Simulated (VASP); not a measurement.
# B7Se (Pm-3m) in VASP: single point with PBE

Aim: the single point of B7Se with PBE.

All numbers are computed with VASP 6.6.1; they aren't measurements. Logs are shortened: lines on timing, memory, paths and dates and some standing lists are left out, and cuts for length are marked.

**1. The cell of the first run**

Symmetry: Pm-3m, No. 221, cubic system. The conventional cell has a = 4.665 Å, b = 4.665 Å, c = 4.665 Å, α = 90.00°, β = 90.00°, γ = 90.00°. Within 2.1 Å of B (site symmetry 4mm) lie 2 B at 1.55 to 1.57 Å. Within 2.1 Å of B (site symmetry m-3m) lie 6 B at 1.55 Å. Se (site symmetry m-3m) has 32 B at 3.39 to 4.04 Å and 6 Se at 4.67 Å within 4.7 Å.

The cell was generated, and may not be a known phase.

**2. Single point, PBE**

Contents of INCAR:

```
ALGO = Normal
EDIFF = 1E-6
ENCUT = 500
GGA = PE
GGA_COMPAT = False
ISIF = 2
ISMEAR = 0
LASPH = True
LCHARG = False
LREAL = False
LWAVE = False
NBANDS = 24
NELM = 120
PREC = Accurate
SIGMA = 0.1
```

Contents of KPOINTS:

```
k-points
0
Gamma
  4 4 4
```

Contents of POSCAR:

```
B7Se
1.0
    4.6654309284      0.0000000000      0.0000000000
    0.0000000000      4.6654309284      0.0000000000
    0.0000000000      0.0000000000      4.6654309284
B Se
7 1
Direct
    0.8312413635      0.5000000000      0.5000000000
    0.1687586365      0.5000000000      0.5000000000
    0.5000000000      0.8312413635      0.5000000000
    0.5000000000      0.1687586365      0.5000000000
    0.5000000000      0.5000000000      0.8312413635
    0.5000000000      0.5000000000      0.1687586365
    0.5000000000      0.5000000000      0.5000000000
    0.0000000000      0.0000000000      0.0000000000
```

Potentials or basis: VASP PAW PBE potentials, release 64 (B, Se).

Launch:

```sh
$ cat potpaw_PBE.64/B/POTCAR potpaw_PBE.64/Se/POTCAR > POTCAR
$ mpirun -np 1 vasp_std > vasp.out
```

OUTCAR:

```text
EDIFF = 1E-6
   ENCUT = 500
   GGA = PE
   ISIF = 2
   ISMEAR = 0
   LASPH = True
   LREAL = False
   NELM = 120
   PREC = Accurate

 ion  position               nearest neighbor table
   1  0.831  0.500  0.500-   7 1.55   2 1.57
   2  0.169  0.500  0.500-   7 1.55   1 1.57
   3  0.500  0.831  0.500-   7 1.55   4 1.57
   4  0.500  0.169  0.500-   7 1.55   3 1.57
   5  0.500  0.500  0.831-   7 1.55   6 1.57
   6  0.500  0.500  0.169-   7 1.55   5 1.57
   7  0.500  0.500  0.500-   1 1.55   2 1.55   3 1.55   4 1.55   5 1.55   6 1.55
   8  0.000  0.000  0.000-

  LATTYP: Found a simple cubic cell.
 ALAT       =     4.6654309284

  Lattice vectors:

 A1 = (   4.6654309284,   0.0000000000,   0.0000000000)
 A2 = (   0.0000000000,   4.6654309284,   0.0000000000)
 A3 = (   0.0000000000,   0.0000000000,   4.6654309284)

Analysis of symmetry for initial positions (statically):
=====================================================================
 Subroutine PRICEL returns:
 Original cell was already a primitive cell.

 Routine SETGRP: Setting up the symmetry group for a
 simple cubic supercell.

 Subroutine GETGRP returns: Found 48 space group operations
 (whereof 48 operations were pure point group operations)
 out of a pool of 48 trial point group operations.

The static configuration has the point symmetry O_h .

Analysis of symmetry for dynamics (positions and initial velocities):
=====================================================================
 Subroutine PRICEL returns:
 Original cell was already a primitive cell.

 Routine SETGRP: Setting up the symmetry group for a
 simple cubic supercell.

 Subroutine GETGRP returns: Found 48 space group operations
 (whereof 48 operations were pure point group operations)
 out of a pool of 48 trial point group operations.

The dynamic configuration has the point symmetry O_h .

 Subroutine INISYM returns: Found 48 space group operations
 (whereof 48 operations are pure point group operations),
 and found     1 'primitive' translations

----------------------------------------------------------------------------------------

                                     Primitive cell

  volume of cell :     101.5489

  direct lattice vectors                    reciprocal lattice vectors
     4.665430928  0.000000000  0.000000000     0.214342472  0.000000000  0.000000000
     0.000000000  4.665430928  0.000000000     0.000000000  0.214342472  0.000000000
     0.000000000  0.000000000  4.665430928     0.000000000  0.000000000  0.214342472

  length of vectors
     4.665430928  4.665430928  4.665430928     0.214342472  0.214342472  0.214342472

  position of ions in fractional coordinates (direct lattice)
     0.831241363  0.500000000  0.500000000
     0.168758637  0.500000000  0.500000000
     0.500000000  0.831241363  0.500000000
     0.500000000  0.168758637  0.500000000
     0.500000000  0.500000000  0.831241363
     0.500000000  0.500000000  0.168758637
     0.500000000  0.500000000  0.500000000
     0.000000000  0.000000000  0.000000000

  ion indices of the primitive-cell ions
   primitive index   ion index
                 1           1
                 2           2
                 3           3
                 4           4
                 5           5
                 6           6
                 7           7
                 8           8

----------------------------------------------------------------------------------------

 KPOINTS: k-points

Automatic generation of k-mesh.
 Grid dimensions read from file:
 generate k-points for:    4    4    4

 Generating k-lattice:

  Cartesian coordinates                     Fractional coordinates (reciprocal lattice)
     0.053585618  0.000000000  0.000000000     0.250000000  0.000000000  0.000000000
     0.000000000  0.053585618  0.000000000     0.000000000  0.250000000  0.000000000
     0.000000000  0.000000000  0.053585618     0.000000000  0.000000000  0.250000000

  Length of vectors
     0.053585618  0.053585618  0.053585618

  Shift w.r.t. Gamma in fractional coordinates (k-lattice)
     0.000000000  0.000000000  0.000000000

 Subroutine IBZKPT returns following result:
 ===========================================

 Found     10 irreducible k-points:

 Following reciprocal coordinates:
            Coordinates               Weight
  0.000000  0.000000  0.000000      1.000000
  0.250000  0.000000  0.000000      6.000000
  0.500000  0.000000  0.000000      3.000000
  0.250000  0.250000  0.000000     12.000000
  0.500000  0.250000  0.000000     12.000000
  0.500000  0.500000  0.000000      3.000000
  0.250000  0.250000  0.250000      8.000000
  0.500000  0.250000  0.250000     12.000000
  0.500000  0.500000  0.250000      6.000000
  0.500000  0.500000  0.500000      1.000000
   k-points           NKPTS =     10   k-points in BZ     NKDIM =     10   number of bands    NBANDS=     24
   number of dos      NEDOS =    301   number of ions     NIONS =      8
   total plane-waves  NPLWV =  46656
   dimension x,y,z NGX =    36 NGY =   36 NGZ =   36
   dimension x,y,z NGXF=    72 NGYF=   72 NGZF=   72
   ions per type =               7   1
   NGX,Y,Z   is equivalent  to a cutoff of  12.83, 12.83, 12.83 a.u.
   NGXF,Y,Z  is equivalent  to a cutoff of  25.66, 25.66, 25.66 a.u.
 SYSTEM =  unknown system
   PREC   = accura    normal or accurate (medium, high low for compatibility)
   ISTART =      0    job   : 0-new  1-cont  2-samecut
   ICHARG =      2    charge: 1-file 2-atom 10-const
   ISPIN  =      1    spin polarized calculation?
   LNONCOLLINEAR =      F non collinear calculations
   LSORBIT =      F    spin-orbit coupling
   LASPH  =      T    aspherical Exc in radial PAW
   ENCUT  =  500.0 eV  36.75 Ry    6.06 a.u.   8.51  8.51  8.51*2*pi/ulx,y,z
   NELM   =    120;   NELMIN=  2; NELMDL= -5     # of ELM steps
   EDIFF  = 0.1E-05   stopping-criterion for ELM
   LREAL  =      F    real-space projection
   EDIFFG = 0.1E-04   stopping-criterion for IOM
   NSW    =      0    number of steps for IOM
   IBRION =     -1    ionic relax: 0-MD 1-quasi-New 2-CG
   NFREE  =      0    steps in history (QN), initial steepest desc. (CG)
   ISIF   =      2    stress and relaxation
   ISYM   =      2    0-nonsym 1-usesym 2-fastsym
   POTIM  = 0.5000    time-step for ionic-motion
   TEBEG  =    0.0;   TEEND  =   0.0 temperature during run
   PSTRESS=    0.0 pullay stress
   NELECT =      27.0000    total number of electrons
   NUPDOWN=      -1.0000    fix difference up-down
   EMIN   =  10.00;   EMAX   =-10.00  energy-range for DOS
   EFERMI =   0.00;   METHOD = LEGACY
   ISMEAR =     0;   SIGMA  =   0.10  broadening in eV -4-tet -1-fermi 0-gaus
   EFERMI_NEDOS =   21; number of points for ismear=-14 and -15
   IALGO  =     38    algorithm
   IMIX   =      4    mixing-type and parameters
     AMIX     =   0.40;   BMIX     =  1.00
     AMIX_MAG =   1.60;   BMIX_MAG =  1.00
  volume/ion in A,a.u.               =      12.69        85.66
  Fermi-wavevector in a.u.,A,eV,Ry     =   1.052699  1.989313 15.077646  1.108176
  Thomas-Fermi vector in A             =   2.187792
   LORBIT       =      0    0 simple, 1 ext, 2 COOP (PROOUT), +10 PAW based schemes
   GGA     = PE    functional components
   LHFCALC =     F    Hartree Fock is set to
   AEXX    =    0.0000 exact exchange contribution
   IVDW    =     0    specifies the selected vdW correction
   LEPSILON=     F    determine dielectric tensor
   LRPA    =     F    only Hartree local field effects (RPA)
 non-spin polarized calculation
 Gauss-broadening in eV      SIGMA  =   0.10
  energy-cutoff  :      500.00
  volume of cell :      101.55
 maximum number of plane-waves:      2612
 NGX is ok and might be reduce to    36

 number of electron      27.0000004 magnetization

 Free energy of the ion-electron system (eV)
  ---------------------------------------------------
  ext. energy  EPLUGINS =         0.00000000
  ---------------------------------------------------
  free energy    TOTEN  =       -39.65323467 eV

  energy without entropy =      -39.62761806  energy(sigma->0) =      -39.64042636

 E-fermi :   2.9579     XC(G=0):  -9.6563

 val. band max:        2.8931065208   @ k =   0.5000   0.2500   0.2500
 cond. band min:       2.9816500108   @ k =   0.2500   0.0000   0.0000
 fundamental gap:      0.0885434901
 Fermi energy:         2.9579113081

 k-point     1 :       0.0000    0.0000    0.0000
  band No.  band energies     occupation
      1     -12.5603      2.00000
      2      -8.6070      2.00000
      3      -6.7351      2.00000
      4      -6.7351      2.00000
      5      -6.7351      2.00000
      6      -4.3146      2.00000
[... 16 lines left out ...]
     23      10.3189      0.00000
     24      10.4077      0.00000

 k-point     2 :       0.2500    0.0000    0.0000
  band No.  band energies     occupation
      1     -12.4743      2.00000
      2      -8.7764      2.00000
      3      -7.0176      2.00000
      4      -6.6521      2.00000
      5      -6.6521      2.00000
      6      -4.4787      2.00000
[... 16 lines left out ...]
     23      10.9760      0.00000
     24      11.0984      0.00000

 k-point     3 :       0.5000    0.0000    0.0000
  band No.  band energies     occupation
      1     -12.3793      2.00000
      2      -8.9907      2.00000
      3      -7.1312      2.00000
      4      -6.5631      2.00000
      5      -6.5631      2.00000
      6      -4.6931      2.00000
[... 16 lines left out ...]
     23       9.7348      0.00000
     24       9.7348      0.00000
[... 136 lines left out ...]
 k-point     9 :       0.5000    0.5000    0.2500
  band No.  band energies     occupation
      1     -12.1867      2.00000
      2      -8.4722      2.00000
      3      -7.5384      2.00000
      4      -7.5384      2.00000
      5      -7.0101      2.00000
      6      -3.5296      2.00000
[... 16 lines left out ...]
     23       8.9200      0.00000
     24       9.3169      0.00000

 k-point    10 :       0.5000    0.5000    0.5000
  band No.  band energies     occupation
      1     -12.1238      2.00000
      2      -8.4101      2.00000
      3      -7.4321      2.00000
      4      -7.4321      2.00000
      5      -7.4321      2.00000
      6      -2.8470      2.00000
[... 16 lines left out ...]
     23       8.6864      0.00000
     24       9.2145      0.00000

------------------------ aborting loop because EDIFF is reached ----------------------------------------

  FORCE on cell =-STRESS in cart. coord.  units (eV):
  Direction    XX          YY          ZZ          XY          YZ          ZX
  --------------------------------------------------------------------------------------
  -------------------------------------------------------------------------------------
  Total        0.0047312      0.0047312      0.0047312     -0.0000000     -0.0000000      0.0000000
  in kB        0.0746467      0.0746467      0.0746467     -0.0000000     -0.0000000      0.0000000
  external PRESSURE =       0.0746467 kB  Pullay stress =       0.0000000 kB

 VOLUME and BASIS-vectors are now :
 -----------------------------------------------------------------------------
  energy-cutoff  :      500.00
  volume of cell :      101.55
      direct lattice vectors                 reciprocal lattice vectors
     4.665430928  0.000000000  0.000000000     0.214342472  0.000000000  0.000000000
     0.000000000  4.665430928  0.000000000     0.000000000  0.214342472  0.000000000
     0.000000000  0.000000000  4.665430928     0.000000000  0.000000000  0.214342472

 POSITION                                       TOTAL-FORCE (eV/Angst)
 -----------------------------------------------------------------------------------
      3.87810      2.33272      2.33272         0.019482      0.000000      0.000000
      0.78733      2.33272      2.33272        -0.019482     -0.000000     -0.000000
      2.33272      3.87810      2.33272         0.000000      0.019482     -0.000000
      2.33272      0.78733      2.33272         0.000000     -0.019482     -0.000000
      2.33272      2.33272      3.87810         0.000000     -0.000000      0.019482
      2.33272      2.33272      0.78733         0.000000      0.000000     -0.019482
      2.33272      2.33272      2.33272         0.000000      0.000000      0.000000
      0.00000      0.00000      0.00000         0.000000      0.000000      0.000000
 -----------------------------------------------------------------------------------
    total drift:                                0.000000      0.000000      0.000000

  FREE ENERGIE OF THE ION-ELECTRON SYSTEM (eV)
  ---------------------------------------------------
  free  energy   TOTEN  =       -39.6532346707 eV

  energy  without entropy=      -39.6276180579  energy(sigma->0) =      -39.64042636
```

Run time: 26 s. Hardware: 1 thread of Intel Xeon 8481C, shared host; peak memory 0.21 GiB.

Results:

- Free energy: -39.6532 eV
- Pressure: 0.0 GPa
- Largest force: 0.019 eV/Å
- Band gap on the k mesh: zero (an odd number of electrons rules out a gap without spin polarisation)

Forces in eV/Å, atoms in the order of the input:
```
B    0.019  0.000  0.000
B   -0.019  0.000  0.000
B    0.000  0.019  0.000
B    0.000 -0.019  0.000
B    0.000  0.000  0.019
B    0.000  0.000 -0.019
B    0.000  0.000  0.000
Se   0.000  0.000  0.000
```

Caveat: an odd number of electrons without spin polarisation forces a metal; a magnetic or distorted state may lie lower.

The gap in the log of VASP goes by the Fermi energy; the results here count the filled bands.